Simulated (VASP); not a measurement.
# CmP (P6_3/mmc) in VASP: notebook

CmP is run at these levels: PBE+U; tasks: relaxation of shape and atoms at fixed volume, single point.

All numbers are computed with VASP 6.6.1; they aren't measurements. Logs are shortened: lines on timing, memory, paths and dates and some standing lists are left out, and cuts for length are marked.

## (1) The cell of the first run

Symmetry: P6_3/mmc, No. 194, hexagonal system. The conventional cell has a = 4.058 Å, b = 4.058 Å, c = 7.110 Å, α = 90.00°, β = 90.00°, γ = 120.00°. Cm (site symmetry -3m) has 6 P at 2.94 Å and 2 Cm at 3.56 Å within 3.9 Å. P (site symmetry -6m2) has 6 Cm at 2.94 Å within 3.9 Å.

## (2) Relaxation of shape and atoms at fixed volume, PBE+U, collinear spin

Contents of INCAR:

```
SYSTEM = CmP
ALGO = Normal ; EDIFF = 1E-7
EDIFFG = -0.01 ; ENCUT = 600
GGA = PE ; IBRION = 2
ISIF = 4 ; ISMEAR = 0
ISPIN = 2 ; LASPH = .True.
LCHARG = .False. ; LDAU = .True.
LDAUJ = 0 0 ; LDAUL = 3 -1
LDAUPRINT = 1 ; LDAUTYPE = 2
LDAUU = 4 0 ; LMAXMIX = 6
LORBIT = 11 ; LREAL = .False.
LWAVE = .False. ; MAGMOM = 7.52 7.52 0 0
NELM = 150 ; NSW = 60
PREC = Accurate ; SIGMA = 0.05
```

Contents of KPOINTS:

```
k-points
0
Gamma
  8 8 4
  0 0 0
```

Contents of POSCAR:

```
CmP
1.0
    4.0582657878     -0.0000000001      0.0000000000
   -2.0291328938      3.5145612676      0.0000000000
    0.0000000000      0.0000000000      7.1101134220
Cm P
2 2
Direct
    0.0000000000      0.0000000000      0.0000000000
    0.0000000000      0.0000000000      0.5000000000
    0.3333333333      0.6666666667      0.2500000000
    0.6666666667      0.3333333333      0.7500000000
```

Potentials or basis: VASP PAW PBE potentials, release 64 (Cm, P).

Started as:

```
$ cat potpaw_PBE.64/Cm/POTCAR potpaw_PBE.64/P/POTCAR > POTCAR
$ mpirun -np 1 vasp_std > vasp.out
```

OUTCAR:

```text
SYSTEM = CmP
   EDIFF = 1E-7
   EDIFFG = -0.01
   ENCUT = 600
   GGA = PE
   IBRION = 2
   ISIF = 4
   ISMEAR = 0
   ISPIN = 2
   LASPH = .True.
   LORBIT = 11
   LREAL = .False.
   NELM = 150
   NSW = 60
   PREC = Accurate

 ion  position               nearest neighbor table
   1  0.000  0.000  0.000-   3 2.94   4 2.94   3 2.94   4 2.94   4 2.94   3 2.94   2 3.56   2 3.56

   2  0.000  0.000  0.500-   3 2.94   4 2.94   3 2.94   4 2.94   4 2.94   3 2.94   1 3.56   1 3.56

   3  0.333  0.667  0.250-   1 2.94   2 2.94   1 2.94   2 2.94   1 2.94   2 2.94
   4  0.667  0.333  0.750-   1 2.94   2 2.94   1 2.94   2 2.94   1 2.94   2 2.94

  LATTYP: Found a hexagonal cell.
 ALAT       =     4.0582657878
 C/A-ratio  =     1.7520078264

  Lattice vectors:

 A1 = (   4.0582657878,  -0.0000000001,   0.0000000000)
 A2 = (  -2.0291328938,   3.5145612676,   0.0000000000)
 A3 = (   0.0000000000,   0.0000000000,   7.1101134220)

Analysis of symmetry for initial positions (statically):
=====================================================================
 Subroutine PRICEL returns:
 Original cell was already a primitive cell.

 Routine SETGRP: Setting up the symmetry group for a
 hexagonal supercell.

 Subroutine GETGRP returns: Found 24 space group operations
 (whereof 12 operations were pure point group operations)
 out of a pool of 24 trial point group operations.

The static configuration has the point symmetry D_3d.
 The point group associated with its full space group is D_6h.

Analysis of symmetry for dynamics (positions and initial velocities):
=====================================================================
 Subroutine PRICEL returns:
 Original cell was already a primitive cell.

 Routine SETGRP: Setting up the symmetry group for a
 hexagonal supercell.

 Subroutine GETGRP returns: Found 24 space group operations
 (whereof 12 operations were pure point group operations)
 out of a pool of 24 trial point group operations.

The dynamic configuration has the point symmetry D_3d.
 The point group associated with its full space group is D_6h.

Analysis of structural, dynamic, and magnetic symmetry:
=====================================================================
 Subroutine PRICEL returns:
 Original cell was already a primitive cell.

 Routine SETGRP: Setting up the symmetry group for a
 hexagonal supercell.

 Subroutine GETGRP returns: Found 24 space group operations
 (whereof 12 operations were pure point group operations)
 out of a pool of 24 trial point group operations.

The overall configuration has the point symmetry D_3d.
 The point group associated with its full space group is D_6h.
[... 222 lines left out ...]
  o =  0.0155  v =  0.0000  0.0000  0.0000  0.0000  0.0000  0.0000  0.0000 -0.7943 -0.0000 -0.0000 -0.6075  0.0000  0.0000 -0.0000      0.0000  0.0000  0.0000  0.0000  0.0000  0.0000  0.0000  0.0000  0.0000  0.0000  0.0000  0.0000  0.0000  0.0000
  o =  0.0208  v =  0.0000  0.0000  0.0000  0.0000  0.0000  0.0000  0.0000  0.0000 -0.7410 -0.2551  0.0000  0.3924  0.4816 -0.0000      0.0000  0.0000  0.0000  0.0000  0.0000  0.0000  0.0000  0.0000  0.0000  0.0000  0.0000  0.0000  0.0000  0.0000
  o =  0.0208  v =  0.0000  0.0000  0.0000  0.0000  0.0000  0.0000  0.0000  0.0000 -0.4816  0.3924  0.0000  0.2551 -0.7410  0.0000      0.0000  0.0000  0.0000  0.0000  0.0000  0.0000  0.0000  0.0000  0.0000  0.0000  0.0000  0.0000  0.0000  0.0000
  o =  0.9849  v =  0.2178  0.0000  0.0000  0.9760 -0.0000 -0.0000  0.0000  0.0000  0.0000  0.0000  0.0000  0.0000  0.0000  0.0000      0.0000  0.0000  0.0000  0.0000  0.0000  0.0000  0.0000  0.0000  0.0000  0.0000  0.0000  0.0000  0.0000  0.0000
  o =  0.9874  v = -0.0000  0.4855  0.4447 -0.0000 -0.6832 -0.3160 -0.0000  0.0000  0.0000  0.0000  0.0000  0.0000  0.0000  0.0000      0.0000  0.0000  0.0000  0.0000  0.0000  0.0000  0.0000  0.0000  0.0000  0.0000  0.0000  0.0000  0.0000  0.0000
  o =  0.9874  v = -0.0000  0.3160 -0.6832 -0.0000 -0.4447  0.4855  0.0000  0.0000  0.0000  0.0000  0.0000  0.0000  0.0000  0.0000      0.0000  0.0000  0.0000  0.0000  0.0000  0.0000  0.0000  0.0000  0.0000  0.0000  0.0000  0.0000  0.0000  0.0000
  o =  0.9881  v =  0.0000  0.0000 -0.0000  0.0000 -0.0000  0.0000 -1.0000  0.0000  0.0000  0.0000  0.0000  0.0000  0.0000  0.0000      0.0000  0.0000  0.0000  0.0000  0.0000  0.0000  0.0000  0.0000  0.0000  0.0000  0.0000  0.0000  0.0000  0.0000
  o =  0.9902  v =  0.0000  0.6831 -0.3160 -0.0000  0.4854 -0.4447 -0.0000  0.0000  0.0000  0.0000  0.0000  0.0000  0.0000  0.0000      0.0000  0.0000  0.0000  0.0000  0.0000  0.0000  0.0000  0.0000  0.0000  0.0000  0.0000  0.0000  0.0000  0.0000
  o =  0.9902  v = -0.0000 -0.4447 -0.4854  0.0000 -0.3160 -0.6831 -0.0000  0.0000  0.0000  0.0000  0.0000  0.0000  0.0000  0.0000      0.0000  0.0000  0.0000  0.0000  0.0000  0.0000  0.0000  0.0000  0.0000  0.0000  0.0000  0.0000  0.0000  0.0000
  o =  0.9906  v =  0.9760 -0.0000  0.0000 -0.2178 -0.0000  0.0000  0.0000  0.0000  0.0000  0.0000  0.0000  0.0000  0.0000  0.0000      0.0000  0.0000  0.0000  0.0000  0.0000  0.0000  0.0000  0.0000  0.0000  0.0000  0.0000  0.0000  0.0000  0.0000

atom =   2  type =  1  l = 3

 onsite density matrix

spin component  1

  0.9903 -0.0000  0.0000  0.0012 -0.0000  0.0000  0.0000
 -0.0000  0.9893  0.0000 -0.0000 -0.0013 -0.0000 -0.0000
  0.0000  0.0000  0.9884 -0.0000  0.0000 -0.0013  0.0000
  0.0012 -0.0000 -0.0000  0.9852  0.0000  0.0000  0.0000
 -0.0000 -0.0013  0.0000  0.0000  0.9884 -0.0000  0.0000
  0.0000 -0.0000 -0.0013  0.0000 -0.0000  0.9893 -0.0000
  0.0000 -0.0000  0.0000  0.0000  0.0000 -0.0000  0.9881

spin component  2

  0.0100  0.0000  0.0000 -0.0072 -0.0000 -0.0000  0.0000
  0.0000  0.0177 -0.0000 -0.0000  0.0057  0.0000  0.0000
  0.0000 -0.0000  0.0099  0.0000  0.0000  0.0057  0.0000
 -0.0072 -0.0000  0.0000  0.0061 -0.0000  0.0000 -0.0000
 -0.0000  0.0057  0.0000 -0.0000  0.0099  0.0000  0.0000
 -0.0000  0.0000  0.0057  0.0000  0.0000  0.0177  0.0000
  0.0000  0.0000  0.0000 -0.0000  0.0000  0.0000  0.0059

 occupancies and eigenvectors

  o =  0.0006  v =  0.0000  0.0000  0.0000  0.0000  0.0000  0.0000  0.0000  0.6075  0.0000 -0.0000  0.7943  0.0000 -0.0000  0.0000      0.0000  0.0000  0.0000  0.0000  0.0000  0.0000  0.0000  0.0000  0.0000  0.0000  0.0000  0.0000  0.0000  0.0000
  o =  0.0059  v =  0.0000  0.0000  0.0000  0.0000  0.0000  0.0000  0.0000  0.0000 -0.0000  0.0000  0.0000  0.0000 -0.0000 -1.0000      0.0000  0.0000  0.0000  0.0000  0.0000  0.0000  0.0000  0.0000  0.0000  0.0000  0.0000  0.0000  0.0000  0.0000
  o =  0.0069  v =  0.0000  0.0000  0.0000  0.0000  0.0000  0.0000  0.0000 -0.0000  0.3924  0.4818  0.0000 -0.7408 -0.2552  0.0000      0.0000  0.0000  0.0000  0.0000  0.0000  0.0000  0.0000  0.0000  0.0000  0.0000  0.0000  0.0000  0.0000  0.0000
  o =  0.0069  v =  0.0000  0.0000  0.0000  0.0000  0.0000  0.0000  0.0000  0.0000 -0.2552  0.7408 -0.0000  0.4818 -0.3924  0.0000      0.0000  0.0000  0.0000  0.0000  0.0000  0.0000  0.0000  0.0000  0.0000  0.0000  0.0000  0.0000  0.0000  0.0000
  o =  0.0155  v =  0.0000  0.0000  0.0000  0.0000  0.0000  0.0000  0.0000  0.7943 -0.0000  0.0000 -0.6075 -0.0000  0.0000  0.0000      0.0000  0.0000  0.0000  0.0000  0.0000  0.0000  0.0000  0.0000  0.0000  0.0000  0.0000  0.0000  0.0000  0.0000
  o =  0.0208  v =  0.0000  0.0000  0.0000  0.0000  0.0000  0.0000  0.0000  0.0000  0.7405 -0.2554 -0.0000  0.3922 -0.4823 -0.0000      0.0000  0.0000  0.0000  0.0000  0.0000  0.0000  0.0000  0.0000  0.0000  0.0000  0.0000  0.0000  0.0000  0.0000
  o =  0.0208  v =  0.0000  0.0000  0.0000  0.0000  0.0000  0.0000  0.0000  0.0000  0.4823  0.3922 -0.0000  0.2554  0.7405  0.0000      0.0000  0.0000  0.0000  0.0000  0.0000  0.0000  0.0000  0.0000  0.0000  0.0000  0.0000  0.0000  0.0000  0.0000
  o =  0.9849  v =  0.2178 -0.0000  0.0000 -0.9760 -0.0000  0.0000  0.0000  0.0000  0.0000  0.0000  0.0000  0.0000  0.0000  0.0000      0.0000  0.0000  0.0000  0.0000  0.0000  0.0000  0.0000  0.0000  0.0000  0.0000  0.0000  0.0000  0.0000  0.0000
  o =  0.9874  v =  0.0000  0.4855 -0.4447 -0.0000  0.6832 -0.3160  0.0000  0.0000  0.0000  0.0000  0.0000  0.0000  0.0000  0.0000      0.0000  0.0000  0.0000  0.0000  0.0000  0.0000  0.0000  0.0000  0.0000  0.0000  0.0000  0.0000  0.0000  0.0000
  o =  0.9874  v = -0.0000 -0.3160 -0.6832  0.0000 -0.4447 -0.4855  0.0000  0.0000  0.0000  0.0000  0.0000  0.0000  0.0000  0.0000      0.0000  0.0000  0.0000  0.0000  0.0000  0.0000  0.0000  0.0000  0.0000  0.0000  0.0000  0.0000  0.0000  0.0000
  o =  0.9881  v = -0.0000  0.0000  0.0000  0.0000  0.0000  0.0000  1.0000  0.0000  0.0000  0.0000  0.0000  0.0000  0.0000  0.0000      0.0000  0.0000  0.0000  0.0000  0.0000  0.0000  0.0000  0.0000  0.0000  0.0000  0.0000  0.0000  0.0000  0.0000
  o =  0.9902  v =  0.0000 -0.6832 -0.3160  0.0000  0.4854  0.4447 -0.0000  0.0000  0.0000  0.0000  0.0000  0.0000  0.0000  0.0000      0.0000  0.0000  0.0000  0.0000  0.0000  0.0000  0.0000  0.0000  0.0000  0.0000  0.0000  0.0000  0.0000  0.0000
  o =  0.9902  v = -0.0000  0.4447 -0.4854 -0.0000 -0.3160  0.6832 -0.0000  0.0000  0.0000  0.0000  0.0000  0.0000  0.0000  0.0000      0.0000  0.0000  0.0000  0.0000  0.0000  0.0000  0.0000  0.0000  0.0000  0.0000  0.0000  0.0000  0.0000  0.0000
  o =  0.9906  v = -0.9760 -0.0000 -0.0000 -0.2178  0.0000  0.0000 -0.0000  0.0000  0.0000  0.0000  0.0000  0.0000  0.0000  0.0000      0.0000  0.0000  0.0000  0.0000  0.0000  0.0000  0.0000  0.0000  0.0000  0.0000  0.0000  0.0000  0.0000  0.0000

--------------------------------------- Ionic step        2  -------------------------------------------

 number of electron      46.0000000 magnetization      14.0005506

 Free energy of the ion-electron system (eV)
  ---------------------------------------------------
  ext. energy  EPLUGINS =         0.00000000
  ---------------------------------------------------
  free energy    TOTEN  =       -50.24020943 eV

  energy without entropy =      -50.23877358  energy(sigma->0) =      -50.23949150

 E-fermi :   7.4099     XC(G=0): -10.3504

 val. band max:        7.4097300311   @ k =   0.1250   0.0000   0.0000
 cond. band min:       7.4535994388   @ k =   0.3750   0.0000   0.2500
 fundamental gap:      0.0438694078
 Fermi energy:         7.4099088444

 spin component 1

 k-point     1 :       0.0000    0.0000    0.0000
  band No.  band energies     occupation
      1     -44.3484      1.00000
      2     -44.3298      1.00000
      3     -14.5287      1.00000
      4     -14.0414      1.00000
      5     -14.0414      1.00000
      6     -13.9696      1.00000
[... 1817 lines left out ...]
     34      12.4908      0.00000
     35      12.6821      0.00000

 [... further k-points ...]
[... 5 lines left out ...]
  --------------------------------------------------------------------------------------
  -------------------------------------------------------------------------------------
  Total        0.0206894      0.0206894      0.0102305      0.0000000      0.0000000     -0.0000000
  in kB        0.3268665      0.3268665      0.1616294      0.0000000      0.0000000     -0.0000000
  external PRESSURE =       0.2717875 kB  Pullay stress =       0.0000000 kB

 VOLUME and BASIS-vectors are now :
 -----------------------------------------------------------------------------
  energy-cutoff  :      600.00
  volume of cell :      101.41
      direct lattice vectors                 reciprocal lattice vectors
     4.060083240 -0.000000000 -0.000000000     0.246300369  0.142201584  0.000000000
    -2.030041620  3.516135228  0.000000000     0.000000000  0.284403169  0.000000000
    -0.000000000  0.000000000  7.103749316     0.000000000 -0.000000000  0.140770733

 POSITION                                       TOTAL-FORCE (eV/Angst)
 -----------------------------------------------------------------------------------
     -0.00000      0.00000      7.10375        -0.000000      0.000000      0.000000
     -0.00000      0.00000      3.55187        -0.000000      0.000000      0.000000
     -0.00000      2.34409      1.77594         0.000000     -0.000000      0.000000
      2.03004      1.17205      5.32781        -0.000000      0.000000     -0.000000
 -----------------------------------------------------------------------------------
    total drift:                                0.000000     -0.000000      0.000000

  FREE ENERGIE OF THE ION-ELECTRON SYSTEM (eV)
  ---------------------------------------------------
  free  energy   TOTEN  =       -50.2402094269 eV

  energy  without entropy=      -50.2387735812  energy(sigma->0) =      -50.23949150

 reached required accuracy - stopping structural energy minimisation

 total charge

# of ion       s       p       d       f       tot
--------------------------------------------------
    1        2.168   6.265   0.706   6.979  16.118
    2        2.168   6.265   0.706   6.979  16.118
    3        1.027   1.518   0.000   0.000   2.545
    4        1.027   1.518   0.000   0.000   2.545
--------------------------------------------------
tot          6.391  15.565   1.413  13.958  37.327

 magnetization (x)

# of ion       s       p       d       f       tot
--------------------------------------------------
    1        0.025  -0.095   0.161   6.828   6.919
    2        0.025  -0.095   0.161   6.828   6.919
    3       -0.013  -0.115   0.000   0.000  -0.128
    4       -0.013  -0.115   0.000   0.000  -0.128
--------------------------------------------------
tot          0.024  -0.419   0.322  13.656  13.583
```

Run time: 8.7 min. Hardware: 1 thread of Intel Xeon Platinum 8488C (Sapphire Rapids), shared host; peak memory 0.43 GiB.

Results:

| Property | Result |
| --- | --- |
| Free energy | -50.2402 eV |
| Energy gained by relaxing | 0.0 meV/atom |
| Ionic steps | 2 |
| Pressure after relaxing | 0.0 GPa |
| Band gap on the k mesh | zero (filled and empty bands overlap) |
| Net moment | 14.00 μB per cell |
| Site moments | Cm +6.92; P -0.13 μB |
| Valence electrons inside the program's atomic spheres | Cm 16.12; P 2.54 |

Final structure:
```
CELL_PARAMETERS angstrom
4.06008 0.00000 0.00000
-2.03004 3.51614 0.00000
0.00000 0.00000 7.10375
ATOMIC_POSITIONS crystal
Cm 0.00000 0.00000 0.00000
Cm 0.00000 0.00000 0.50000
P 0.33333 0.66667 0.25000
P 0.66667 0.33333 0.75000
```

Eigenvalues of the final occupation matrices:
| site | spin | trace | eigenvalues |
| --- | --- | --- | --- |
| site 1 f | 1 | 6.92 | 0.98 0.99 0.99 0.99 0.99 0.99 0.99 |
| site 1 f | 2 | 0.08 | 0.00 0.01 0.01 0.01 0.02 0.02 0.02 |
| site 2 f | 1 | 6.92 | 0.98 0.99 0.99 0.99 0.99 0.99 0.99 |
| site 2 f | 2 | 0.08 | 0.00 0.01 0.01 0.01 0.02 0.02 0.02 |

Caveat: the magnetic or orbital state may not be the lowest; spin-orbit coupling is left out, which moves the levels of the heavy elements; the U is typed as a test and isn't derived for this compound.

[end of part 1 of 2]

The gap in the log of VASP goes by the Fermi energy; the results here count the filled bands.